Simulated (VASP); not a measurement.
## Sc: single point with PBEsol+D3(BJ)

The system is Sc, a slab with vacuum.

```
Sc
1.0
     3.11688    0.00000    0.00000
    -1.55844    2.69930    0.00000
     0.00000    0.00000   25.02769
Sc
3
Direct
  0.33333 0.66667 0.27969
  0.66667 0.33333 0.38031
  0.33333 0.66667 0.48510
```

| Quantity | Value |
| --- | --- |
| Program | VASP 6.6.1 |
| Task | single point |
| Functional | PBEsol |
| Dispersion | D3(BJ) |
| Potentials or basis | VASP PAW PBE potentials, release 64 (Sc_sv) |
| Cutoff | 400 eV |
| k mesh | 12 × 12 × 1 |
| Occupations | methfessel-paxton, width 0.1 eV |
| Spin | no spin polarisation |
| Dipole correction | yes |
| Further INCAR settings | ALGO = Normal; EDIFF = 1e-06; NBANDS = 24; NELMDL = -8 |

- Largest force: 0.200 eV/Å
- Band gap on the k mesh: zero (an odd number of electrons rules out a gap without spin polarisation)
- Dispersion energy per atom: -0.292 eV

Forces in eV/Å, atoms in the order of the input:
```
Sc   0.000  0.000 -0.061
Sc   0.000  0.000  0.200
Sc   0.000  0.000 -0.139
```

Levels at points of the mesh, in eV from the Fermi level:
| k point | band 14 | band 15 | band 16 | band 17 | band 18 | band 19 | band 20 | band 21 |
| --- | --- | --- | --- | --- | --- | --- | --- | --- |
| (0.00, 0.00, 0.00) | -3.85 | -2.47 | 0.00 | 0.07 | 0.61 | 1.38 | 1.60 | 1.60 |
| (0.50, 0.00, 0.00) | -1.49 | -1.26 | -0.55 | -0.21 | 0.51 | 0.86 | 1.51 | 1.64 |

Run time: 2.8 min on 1 thread of Intel Xeon 8481C (shared host), peak memory 0.27 GiB.

Caveat: the PAW data sets were made with another functional, which shifts forces and pressure a little.
